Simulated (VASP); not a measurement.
# InGa5P6 (P-4m2) in VASP: single point with PBE

Aim: the single point of InGa5P6 with PBE.

All numbers are computed with VASP 6.6.1; they aren't measurements. Logs are shortened: lines on timing, memory, paths and dates and some standing lists are left out, and cuts for length are marked.

### Step 1. The cell of the first run

It takes space group P-4m2 (No. 115, tetragonal). Conventional cell: a = 3.941 Å, b = 3.941 Å, c = 16.797 Å, α = 90.00°, β = 90.00°, γ = 90.00°. Within 3.3 Å of In (site symmetry -4m2) lie 4 P at 2.54 Å. Within 3.2 Å of Ga (site symmetry 2mm) lie 4 P at 2.39 to 2.40 Å. Within 3.2 Å of Ga (site symmetry 2mm) lie 4 P at 2.40 Å. Within 3.2 Å of Ga (site symmetry -4m2) lie 4 P at 2.40 Å. Within 3.2 Å of P (site symmetry 2mm) lie 2 Ga at 2.39 Å and 2 In at 2.54 Å. P (site symmetry 2mm) has 4 Ga at 2.40 Å within 3.2 Å. P (site symmetry 2mm) has 4 Ga at 2.40 Å within 3.2 Å.

### Step 2. Single point, PBE

Contents of INCAR:

```
PREC = Accurate ; ENCUT = 520
EDIFF = 1E-6 ; ISMEAR = 0
SIGMA = 0.02 ; LREAL = F
LASPH = T ; NELM = 80
ALGO = Normal ; ISIF = 2
LWAVE = F ; LCHARG = F
GGA = PE ; NBANDS = 66
```

Contents of KPOINTS:

```
regular mesh
0
Gamma
  8 8 2
```

Contents of POSCAR:

```
InGa5P6
1.0
    3.9406927000      0.0000000000      0.0000000000
    0.0000000000      3.9406927000      0.0000000000
    0.0000000000      0.0000000000     16.7971366000
In Ga P
1 5 6
Direct
    0.5000000000      0.5000000000      0.5000000000
    0.0000000000      0.0000000000      0.6754850000
    0.0000000000      0.0000000000      0.3245150000
    0.5000000000      0.5000000000      0.1621910000
    0.0000000000      0.0000000000      0.0000000000
    0.5000000000      0.5000000000      0.8378090000
    0.5000000000      0.0000000000      0.4048240000
    0.0000000000      0.5000000000      0.2432940000
    0.5000000000      0.0000000000      0.0810860000
    0.0000000000      0.5000000000      0.9189140000
    0.5000000000      0.0000000000      0.7567060000
    0.0000000000      0.5000000000      0.5951760000
```

Potentials or basis: VASP PAW PBE potentials, release 64 (In_d, Ga_d, P).

Run with:

```bash
$ cat potpaw_PBE.64/In_d/POTCAR potpaw_PBE.64/Ga_d/POTCAR potpaw_PBE.64/P/POTCAR > POTCAR
$ mpirun -np 1 vasp_std > vasp.out
```

OUTCAR:

```text
PREC = Accurate
   ENCUT = 520
   EDIFF = 1E-6
   ISMEAR = 0
   LREAL = F
   LASPH = T
   NELM = 80
   ISIF = 2
   GGA = PE

 ion  position               nearest neighbor table
   1  0.500  0.500  0.500-   7 2.54  12 2.54   7 2.54  12 2.54
   2  0.000  0.000  0.675-  12 2.39  12 2.39  11 2.40  11 2.40
   3  0.000  0.000  0.325-   7 2.39   7 2.39   8 2.40   8 2.40
   4  0.500  0.500  0.162-   8 2.40   8 2.40   9 2.40   9 2.40
   5  0.000  0.000  0.000-   9 2.40  10 2.40  10 2.40   9 2.40
   6  0.500  0.500  0.838-  11 2.40  11 2.40  10 2.40  10 2.40
   7  0.500  0.000  0.405-   3 2.39   3 2.39   1 2.54   1 2.54
   8  0.000  0.500  0.243-   4 2.40   4 2.40   3 2.40   3 2.40
   9  0.500  0.000  0.081-   5 2.40   5 2.40   4 2.40   4 2.40
  10  0.000  0.500  0.919-   5 2.40   5 2.40   6 2.40   6 2.40
  11  0.500  0.000  0.757-   6 2.40   6 2.40   2 2.40   2 2.40
  12  0.000  0.500  0.595-   2 2.39   2 2.39   1 2.54   1 2.54

  LATTYP: Found a simple tetragonal cell.
 ALAT       =     3.9406927000
 C/A-ratio  =     4.2624832431

  Lattice vectors:

 A1 = (   3.9406927000,   0.0000000000,   0.0000000000)
 A2 = (   0.0000000000,   3.9406927000,   0.0000000000)
 A3 = (   0.0000000000,   0.0000000000,  16.7971366000)

Analysis of symmetry for initial positions (statically):
=====================================================================
 Subroutine PRICEL returns:
 Original cell was already a primitive cell.

 Routine SETGRP: Setting up the symmetry group for a
 simple tetragonal supercell.

 Subroutine GETGRP returns: Found  8 space group operations
 (whereof  8 operations were pure point group operations)
 out of a pool of 16 trial point group operations.

The static configuration has the point symmetry D_2d.

Analysis of symmetry for dynamics (positions and initial velocities):
=====================================================================
 Subroutine PRICEL returns:
 Original cell was already a primitive cell.

 Routine SETGRP: Setting up the symmetry group for a
 simple tetragonal supercell.

 Subroutine GETGRP returns: Found  8 space group operations
 (whereof  8 operations were pure point group operations)
 out of a pool of 16 trial point group operations.

The dynamic configuration has the point symmetry D_2d.

 Subroutine INISYM returns: Found  8 space group operations
 (whereof  8 operations are pure point group operations),
 and found     1 'primitive' translations

----------------------------------------------------------------------------------------

                                     Primitive cell

  volume of cell :     260.8437

  direct lattice vectors                    reciprocal lattice vectors
     3.940692700  0.000000000  0.000000000     0.253762492  0.000000000  0.000000000
     0.000000000  3.940692700  0.000000000     0.000000000  0.253762492  0.000000000
     0.000000000  0.000000000 16.797136600     0.000000000  0.000000000  0.059533957

  length of vectors
     3.940692700  3.940692700 16.797136600     0.253762492  0.253762492  0.059533957

  position of ions in fractional coordinates (direct lattice)
     0.500000000  0.500000000  0.500000000
     0.000000000  0.000000000  0.675485000
     0.000000000  0.000000000  0.324515000
     0.500000000  0.500000000  0.162191000
     0.000000000  0.000000000  0.000000000
     0.500000000  0.500000000  0.837809000
     0.500000000  0.000000000  0.404824000
     0.000000000  0.500000000  0.243294000
     0.500000000  0.000000000  0.081086000
     0.000000000  0.500000000  0.918914000
     0.500000000  0.000000000  0.756706000
     0.000000000  0.500000000  0.595176000

  ion indices of the primitive-cell ions
   primitive index   ion index
                 1           1
                 2           2
                 3           3
                 4           4
                 5           5
                 6           6
                 7           7
                 8           8
                 9           9
                10          10
                11          11
                12          12

----------------------------------------------------------------------------------------

 KPOINTS: regular mesh

Automatic generation of k-mesh.
 Grid dimensions read from file:
 generate k-points for:    8    8    2

 Generating k-lattice:

  Cartesian coordinates                     Fractional coordinates (reciprocal lattice)
     0.031720312  0.000000000  0.000000000     0.125000000  0.000000000  0.000000000
     0.000000000  0.031720312  0.000000000     0.000000000  0.125000000  0.000000000
     0.000000000  0.000000000  0.029766978     0.000000000  0.000000000  0.500000000

  Length of vectors
     0.031720312  0.031720312  0.029766978

  Shift w.r.t. Gamma in fractional coordinates (k-lattice)
     0.000000000  0.000000000  0.000000000

 Subroutine IBZKPT returns following result:
 ===========================================

 Found     30 irreducible k-points:

 Following reciprocal coordinates:
            Coordinates               Weight
  0.000000  0.000000  0.000000      1.000000
  0.125000  0.000000  0.000000      4.000000
  0.250000  0.000000  0.000000      4.000000
  0.375000  0.000000  0.000000      4.000000
  0.500000  0.000000  0.000000      2.000000
  0.125000  0.125000  0.000000      4.000000
[... 16 lines left out ...]
  0.375000  0.125000  0.500000      8.000000
  0.500000  0.125000  0.500000      4.000000
 [... further k-points ...]
   k-points           NKPTS =     30   k-points in BZ     NKDIM =     30   number of bands    NBANDS=     66
   number of dos      NEDOS =    301   number of ions     NIONS =     12
   total plane-waves  NPLWV = 113400
   dimension x,y,z NGX =    30 NGY =   30 NGZ =  126
   dimension x,y,z NGXF=    60 NGYF=   60 NGZF=  252
   ions per type =               1   5   6
   NGX,Y,Z   is equivalent  to a cutoff of  12.66, 12.66, 12.47 a.u.
   NGXF,Y,Z  is equivalent  to a cutoff of  25.31, 25.31, 24.94 a.u.
 SYSTEM =  unknown system
   PREC   = accura    normal or accurate (medium, high low for compatibility)
   ISTART =      0    job   : 0-new  1-cont  2-samecut
   ICHARG =      2    charge: 1-file 2-atom 10-const
   ISPIN  =      1    spin polarized calculation?
   LNONCOLLINEAR =      F non collinear calculations
   LSORBIT =      F    spin-orbit coupling
   LASPH  =      T    aspherical Exc in radial PAW
   ENCUT  =  520.0 eV  38.22 Ry    6.18 a.u.   7.33  7.33 31.23*2*pi/ulx,y,z
   NELM   =     80;   NELMIN=  2; NELMDL= -5     # of ELM steps
   EDIFF  = 0.1E-05   stopping-criterion for ELM
   LREAL  =      F    real-space projection
   EDIFFG = 0.1E-04   stopping-criterion for IOM
   NSW    =      0    number of steps for IOM
   IBRION =     -1    ionic relax: 0-MD 1-quasi-New 2-CG
   NFREE  =      0    steps in history (QN), initial steepest desc. (CG)
   ISIF   =      2    stress and relaxation
   ISYM   =      2    0-nonsym 1-usesym 2-fastsym
   POTIM  = 0.5000    time-step for ionic-motion
   TEBEG  =    0.0;   TEEND  =   0.0 temperature during run
   PSTRESS=    0.0 pullay stress
   NELECT =     108.0000    total number of electrons
   NUPDOWN=      -1.0000    fix difference up-down
   EMIN   =  10.00;   EMAX   =-10.00  energy-range for DOS
   EFERMI =   0.00;   METHOD = LEGACY
   ISMEAR =     0;   SIGMA  =   0.02  broadening in eV -4-tet -1-fermi 0-gaus
   EFERMI_NEDOS =   21; number of points for ismear=-14 and -15
   IALGO  =     38    algorithm
   IMIX   =      4    mixing-type and parameters
     AMIX     =   0.40;   BMIX     =  1.00
     AMIX_MAG =   1.60;   BMIX_MAG =  1.00
  volume/ion in A,a.u.               =      21.74       146.69
  Fermi-wavevector in a.u.,A,eV,Ry     =   1.220176  2.305799 20.256768  1.488830
  Thomas-Fermi vector in A             =   2.355403
   LORBIT       =      0    0 simple, 1 ext, 2 COOP (PROOUT), +10 PAW based schemes
   GGA     = PE    functional components
   LHFCALC =     F    Hartree Fock is set to
   AEXX    =    0.0000 exact exchange contribution
   IVDW    =     0    specifies the selected vdW correction
   LEPSILON=     F    determine dielectric tensor
   LRPA    =     F    only Hartree local field effects (RPA)
 non-spin polarized calculation
 Gauss-broadening in eV      SIGMA  =   0.02
  energy-cutoff  :      520.00
  volume of cell :      260.84
 maximum number of plane-waves:      7086
 NGX is ok and might be reduce to    30

 number of electron     107.9999979 magnetization

 Free energy of the ion-electron system (eV)
  ---------------------------------------------------
  ext. energy  EPLUGINS =         0.00000000
  ---------------------------------------------------
  free energy    TOTEN  =       -53.88220309 eV

  energy without entropy =      -53.88220309  energy(sigma->0) =      -53.88220309

 E-fermi :   4.5998     XC(G=0):  -9.5884

 val. band max:        4.4878477562   @ k =   0.0000   0.0000   0.0000
 cond. band min:       5.7242500166   @ k =   0.0000   0.0000   0.0000
 fundamental gap:      1.2364022605
 Fermi energy:         4.5998249040

 k-point     1 :       0.0000    0.0000    0.0000
  band No.  band energies     occupation
      1     -10.1596      2.00000
      2     -10.1481      2.00000
      3     -10.1276      2.00000
      4     -10.0944      2.00000
      5     -10.0676      2.00000
      6     -10.0647      2.00000
[... 58 lines left out ...]
     65       7.9589      0.00000
     66       8.4033      0.00000

 k-point     2 :       0.1250    0.0000    0.0000
  band No.  band energies     occupation
      1     -10.1556      2.00000
      2     -10.1452      2.00000
      3     -10.1258      2.00000
      4     -10.0955      2.00000
      5     -10.0752      2.00000
      6     -10.0695      2.00000
[... 1576 lines left out ...]
     65       8.9280      0.00000
     66       9.0492      0.00000

 [... further k-points ...]

------------------------ aborting loop because EDIFF is reached ----------------------------------------

  FORCE on cell =-STRESS in cart. coord.  units (eV):
  Direction    XX          YY          ZZ          XY          YZ          ZX
  --------------------------------------------------------------------------------------
  -------------------------------------------------------------------------------------
  Total        0.0047386      0.0047386      0.0128912      0.0000000      0.0000000      0.0000000
  in kB        0.0291059      0.0291059      0.0791817      0.0000000      0.0000000      0.0000000
  external PRESSURE =       0.0457979 kB  Pullay stress =       0.0000000 kB

 VOLUME and BASIS-vectors are now :
 -----------------------------------------------------------------------------
  energy-cutoff  :      520.00
  volume of cell :      260.84
      direct lattice vectors                 reciprocal lattice vectors
     3.940692700  0.000000000  0.000000000     0.253762492  0.000000000  0.000000000
     0.000000000  3.940692700  0.000000000     0.000000000  0.253762492  0.000000000
     0.000000000  0.000000000 16.797136600     0.000000000  0.000000000  0.059533957

 POSITION                                       TOTAL-FORCE (eV/Angst)
 -----------------------------------------------------------------------------------
      1.97035      1.97035      8.39857         0.000000     -0.000000      0.000000
      0.00000      0.00000     11.34621        -0.000000     -0.000000     -0.000298
      0.00000      0.00000      5.45092        -0.000000     -0.000000      0.000298
      1.97035      1.97035      2.72434        -0.000000      0.000000      0.001091
      0.00000      0.00000      0.00000        -0.000000     -0.000000      0.000000
      1.97035      1.97035     14.07279        -0.000000      0.000000     -0.001091
      1.97035      0.00000      6.79988        -0.000000     -0.000000      0.004774
      0.00000      1.97035      4.08664        -0.000000     -0.000000     -0.000814
      1.97035      0.00000      1.36201        -0.000000     -0.000000      0.000066
      0.00000      1.97035     15.43512        -0.000000     -0.000000     -0.000066
      1.97035      0.00000     12.71049        -0.000000     -0.000000      0.000814
      0.00000      1.97035      9.99725        -0.000000     -0.000000     -0.004774
 -----------------------------------------------------------------------------------
    total drift:                                0.000000      0.000000      0.000000

  FREE ENERGIE OF THE ION-ELECTRON SYSTEM (eV)
  ---------------------------------------------------
  free  energy   TOTEN  =       -53.8822030866 eV

  energy  without entropy=      -53.8822030866  energy(sigma->0) =      -53.88220309
```

Run time: 13 min. Hardware: 1 thread of Intel Xeon 8481C, shared host; peak memory 0.57 GiB.

Results:

```yaml
Free_energy: -53.8822 eV
Pressure: 0.0 GPa
Largest_force: 0.005 eV/Å
Band_gap_on_the_k_mesh: 1.24 eV
```

Forces in eV/Å, atoms in the order of the input:
```
In   0.000  0.000  0.000
Ga   0.000  0.000  0.000
Ga   0.000  0.000  0.000
Ga   0.000  0.000  0.001
Ga   0.000  0.000  0.000
Ga   0.000  0.000 -0.001
P    0.000  0.000  0.005
P    0.000  0.000 -0.001
P    0.000  0.000  0.000
P    0.000  0.000  0.000
P    0.000  0.000  0.001
P    0.000  0.000 -0.005
```

Caveat: spin-orbit coupling is left out, which moves the levels of the heavy elements. A k mesh can miss the band edges.
